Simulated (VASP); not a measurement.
## YN: single point with PBE+D4

Crystal: YN.

```xyz
4
Lattice="4.0399 0.0000 0.0000 -2.0199 3.4986 0.0000 0.0000 0.0000 4.9298" Properties=species:S:1:pos:R:3 pbc="T T T"
Y     0.0000    2.3324    3.6974
Y     2.0199    1.1662    1.2325
N     0.0000    2.3324    1.2325
N     2.0199    1.1662    3.6974
```

| Quantity | Value |
| --- | --- |
| Program | VASP 6.6.1 |
| Task | single point |
| Functional | PBE |
| Dispersion | D4 |
| Potentials or basis | VASP PAW PBE potentials, release 64 (Y_sv, N) |
| Cutoff | 600 eV |
| k mesh | 2 × 2 × 2 |
| Occupations | gaussian, width 0.01 eV |
| Spin | no spin polarisation |
| Dipole correction | no |
| Further INCAR settings | ALGO = Normal; EDIFF = 1e-06; NBANDS = 24 |

```json
{"Pressure": "-1.8 GPa", "Band gap on the k mesh": "1.78 eV, direct", "Dispersion energy per atom": "-0.252 eV"}
```

Stress tensor (GPa, compression positive):
```
-1.67  0.00  0.00
 0.00 -1.67  0.00
 0.00  0.00 -2.20
```

Levels at points of the mesh, in eV from the valence-band top:
| k point | band 12 | band 13 | band 14 | band 15 | band 16 | band 17 | band 18 | band 19 | band 20 | band 21 |
| --- | --- | --- | --- | --- | --- | --- | --- | --- | --- | --- |
| (0.00, 0.00, 0.00) | -2.18 | -1.98 | -1.98 | -1.33 | 0.00 | 1.78 | 2.91 | 2.91 | 4.93 | 5.87 |
| (0.50, 0.00, 0.00) | -1.64 | -1.29 | -1.24 | -1.05 | -0.62 | 1.90 | 2.56 | 2.81 | 5.16 | 5.33 |
| (0.00, 0.00, 0.50) | -2.48 | -2.33 | -2.33 | -2.33 | -2.33 | 3.31 | 3.31 | 5.36 | 5.36 | 5.36 |
| (0.50, 0.00, 0.50) | -3.23 | -1.87 | -1.87 | -1.17 | -1.17 | 3.19 | 3.19 | 4.66 | 4.66 | 5.78 |

Wall time 13 s on 1 thread of Intel(R) Xeon(R) 6975P-C (Granite Rapids), on a shared host, peak memory 0.2 GiB.

Caveat: the k points lie up to 0.90 Å⁻¹ apart. A k mesh can miss the band edges.
